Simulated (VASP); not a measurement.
Input of a VASP 6.6.1 run:

The input INCAR:

```
PREC = Accurate
ENCUT = 520
EDIFF = 1E-6
ISMEAR = -1
SIGMA = 0.02
LREAL = F
LASPH = T
NELM = 100
ALGO = Normal
ISIF = 2
LWAVE = F
LCHARG = T
LDIPOL = T
IDIPOL = 3
DIPOL = 0.5 0.5 0.293
GGA = PE
LELF = T
LVHAR = T
LVACPOTAV = T
NBANDS = 19
```

KPOINTS

```
regular mesh
0
Gamma
  12 12 1
```

File POSCAR:

```
CrTeSe
1.0
    3.3512119266      0.0000000000      0.0000000000
   -1.6756059633      2.9022346619      0.0000000000
    0.0000000000      0.0000000000     30.7528300408
Cr Se Te
1 1 1
Direct
    0.3333333333      0.6666666667      0.2955435602
    0.6666666667      0.3333333333      0.3444987368
    0.6666666667      0.3333333333      0.2379256807
```

Potentials or basis: VASP PAW PBE potentials, release 64 (Cr_pv, Se, Te).

Launch:

```bash
$ cat potpaw_PBE.64/Cr_pv/POTCAR potpaw_PBE.64/Se/POTCAR potpaw_PBE.64/Te/POTCAR > POTCAR
$ mpirun -np 1 vasp_std > vasp.out
```

Q: Estimate the band gap on the k mesh.

A: 0.62 eV (least direct gap 0.65 eV).

Q: Predict the largest force.

A: 0.014 eV/Å.

Forces on the atoms (eV/Å):
```
Cr   0.000  0.000 -0.014
Se   0.000  0.000  0.011
Te   0.000  0.000  0.002
```

Caveat: semilocal functionals underestimate gaps, and a narrow one can read as zero; spin-orbit coupling is left out, which moves the levels of the heavy elements. Spin polarisation is off, so any magnetic state and its effect on volume and gap are missing.

A run of the PBE single point behind this (3 atoms in its input) needed 3 min of wall time on one MPI rank of Intel Xeon Platinum 8488C (Sapphire Rapids). The host was shared with other jobs.
